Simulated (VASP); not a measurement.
Crystal: SiGe2.

```
Si Ge
1.0
     0.00000    2.89142    2.89142
     2.89142    0.00000    2.89142
     2.89142    2.89142    0.00000
Si Ge
1 2
Direct
  0.00000 0.00000 0.00000
  0.75000 0.75000 0.75000
  0.25000 0.25000 0.25000
```

| Quantity | Value |
| --- | --- |
| Program | VASP 6.6.1 |
| Task | relaxation of cell and atoms |
| Functional | PBE |
| Potentials or basis | VASP PAW PBE potentials, release 64 (Si, Ge_d) |
| Cutoff | 600 eV |
| k mesh | 6 × 6 × 6 |
| Occupations | gaussian, width 0.1 eV |
| Spin | no spin polarisation |

At the start: pressure 20.7 GPa; volume 16.12 Å³/atom.

Task: Where does the relaxation end?

Result: Over 3 steps the energy falls by 216.1 meV/atom and the volume is 20.13 Å³/atom (+24.9 %); space group Fm-3m (No. 225, to 0.1 Å) before and after.

Step by step:
| step | energy change (eV) | largest force (eV/Å) | pressure (GPa) | volume (Å³) |
| --- | --- | --- | --- | --- |
| 1 | 0.0000 | 0.0000 | 20.72 | 48.35 |
| 2 | -0.6096 | 0.0000 | -3.05 | 64.45 |
| 3 | -0.6484 | 0.0000 | 0.12 | 60.38 |

Final structure:
```
Si Ge
1.0
     0.00000    3.11381    3.11381
     3.11381    0.00000    3.11381
     3.11381    3.11381    0.00000
Si Ge
1 2
Direct
  0.00000 0.00000 0.00000
  0.75000 0.75000 0.75000
  0.25000 0.25000 0.25000
```

Caveat: the volume moved by over 15 % at a fixed basis, so the end points are rough.

The PBE cell relaxation behind this (3 atoms in its input) needed 54 s of wall time on one MPI rank of Intel Xeon Platinum 8375C (Ice Lake). Launch command: `mpirun -np 1 vasp_std > vasp.out`. The host was shared with other jobs.
